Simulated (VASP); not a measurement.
MoS2, 9 atoms in the cell. It takes space group P3m1 (No. 156, trigonal). The conventional cell has a = 3.153 Å, b = 3.153 Å, c = 19.990 Å, α = 90.00°, β = 90.00°, γ = 120.00°. Within 3.2 Å of Mo (site symmetry 3m) lie 6 S at 2.40 Å and 6 Mo at 3.15 Å. Mo (site symmetry 3m) has 6 S at 2.40 Å and 6 Mo at 3.15 Å within 3.2 Å. Mo (site symmetry 3m) has 6 S at 2.40 Å and 6 Mo at 3.15 Å within 3.2 Å. Within 3.2 Å of S (site symmetry 3m) lie 3 Mo at 2.40 Å and 7 S at 3.13 to 3.15 Å. S (site symmetry 3m) has 3 Mo at 2.40 Å and 7 S at 3.13 to 3.15 Å within 3.2 Å. S (site symmetry 3m) has 3 Mo at 2.40 Å and 7 S at 3.13 to 3.15 Å within 3.2 Å. Within 3.2 Å of S (site symmetry 3m) lie 3 Mo at 2.40 Å and 7 S at 3.13 to 3.15 Å. Within 3.2 Å of S (site symmetry 3m) lie 3 Mo at 2.40 Å and 7 S at 3.13 to 3.15 Å.  This cell differs from its parent crystal: the distance across one plane changed.

| Property | Result |
| --- | --- |
| Program | VASP 6.6.1 |
| Task | single point |
| Functional | PBE |
| Dispersion | D3(BJ) |
| Potentials or basis | VASP PAW PBE potentials, release 64 (Mo_sv, S) |
| Cutoff | 520 eV |
| k mesh | 10 × 10 × 2 |
| Occupations | gaussian, width 0.05 eV |
| Spin | no spin polarisation |
| Dipole correction | no |
| Further INCAR settings | ALGO = Normal; EDIFF = 1e-07; NBANDS = 49 |

Potentials or basis: VASP PAW PBE potentials, release 64 (Mo_sv, S).

Run with:

```console
$ cat potpaw_PBE.64/Mo_sv/POTCAR potpaw_PBE.64/S/POTCAR > POTCAR
$ mpirun -np 1 vasp_std > vasp.out
```

Hardware: 1 thread of AMD EPYC 9R45 96-Core Processor (Zen 5), on a shared host.

**Question.** How long does it take, and how much memory?

**Answer.** Wall time 2.9 min on 1 thread of AMD EPYC 9R45 96-Core Processor (Zen 5), on a shared host, peak memory 0.34 GiB. Counts: scf iterations 19, k points 28.
